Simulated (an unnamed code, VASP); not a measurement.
SiPbO2: VASP beside the unnamed code

File INCAR:

```
SYSTEM = SiPbO2
PREC = Accurate ; ENCUT = 910
EDIFF = 1E-7 ; ISMEAR = 0
SIGMA = 0.1 ; LREAL = .False.
LASPH = .True. ; NELM = 120
ALGO = Normal ; ISIF = 3
LWAVE = .False. ; LCHARG = .False.
GGA = PE ; IBRION = 2
NSW = 90 ; EDIFFG = -0.04
GGA_COMPAT = .False. ; NELMIN = 4
```

Contents of KPOINTS:

```
Automatic mesh
0
Gamma
  6 6 2
  0 0 0
```

POSCAR

```
SiPbO2
1.0
    2.6123874500      0.0000000000      0.0000000000
   -1.3061937200      2.2623938900      0.0000000000
    0.0000000000      0.0000000000     10.0598458500
Si Pb O
2 2 4
Direct
    0.6666666700      0.3333333300      0.0880720300
    0.3333333300      0.6666666700      0.5880720300
    0.6666666700      0.3333333300      0.3380720300
    0.3333333300      0.6666666700      0.8380720300
    0.3333333300      0.6666666700      0.1761440500
    0.0000000000      0.0000000000      0.0000000000
    0.6666666700      0.3333333300      0.6761440500
    0.0000000000      0.0000000000      0.5000000000
```

Input for the unnamed code:

```yaml
crystal:
  lattice:
    - [2.61238745, 0.0, 0.0]
    - [-1.30619372, 2.26239389, 0.0]
    - [0.0, 0.0, 10.05984585]
  atoms:
    - { symbol: Si, position: [0.66666667, 0.33333333, 0.08807203] }
    - { symbol: Si, position: [0.33333333, 0.66666667, 0.58807203] }
    - { symbol: Pb, position: [0.66666667, 0.33333333, 0.33807203] }
    - { symbol: Pb, position: [0.33333333, 0.66666667, 0.83807203] }
    - { symbol: O, position: [0.33333333, 0.66666667, 0.17614405] }
    - { symbol: O, position: [0.0, 0.0, 0.0] }
    - { symbol: O, position: [0.66666667, 0.33333333, 0.67614405] }
    - { symbol: O, position: [0.0, 0.0, 0.5] }
basis:
  ecutwfc: 420
kpoints:
  mp_grid: { grid: [6, 6, 2] }
hamiltonian:
  xc: pbe
scf:
  occupations: { method: gaussian, width: 0.1 }
  lower_state_search: "off"
output:
  forces: true
  stress: true
  eigenvalues: true
relax:
  adjacent_minimum: "off"
  f_tol: 0.04
  max_steps: 70
  cell: { stress_tol: 0.4 }
```

Alike in both runs: task relaxation of cell and atoms; functional PBE; k mesh 6 × 6 × 2; occupations gaussian, width 0.1 eV; no spin polarisation.

|  | VASP | unnamed code |
| --- | --- | --- |
| version | VASP 6.6.1 | unnamed code |
| potentials or method | VASP PAW PBE potentials, release 64 (Si, Pb_d, O_h), cutoff 910 eV | scalar-relativistic, plane waves, PAW |
| valence electrons in the cell | 60 | 60 |

```csv
,VASP,unnamed code,unnamed code less VASP
"gap on the k mesh at the Fermi level, each at its own relaxed structure (eV)",none,none,-
relaxed volume (Å³/atom),12.38,18.95,+6.567
relaxed cell length with the largest relative difference (Å),13.175,21.006,+7.8316
```

A gap of «none» marks a metal or a gap that the smearing closes. One of these differences is far larger than is usual between the two programs; its cause wasn't traced.

The k mesh is coarse, so the values compare programs but aren't converged. Spin-orbit coupling is off throughout. Noted on VASP's run: the cutoff is short for stress, so the pressure is rough; the volume moved by over 15 %.

Run times:

- unnamed code: 9.0 min of wall time on 1 thread of an AMD EPYC (Zen 3), started by `dft run input.yaml --threads 1 --pin off --max-ram 2560MiB --backend cpu --events-out ev --progress --plain --runs-dir out`.

Each time is that of a single run on a shared host, so it is rough. The unnamed code's time covers its whole relaxation, of 41 steps. The unnamed code was a development build.
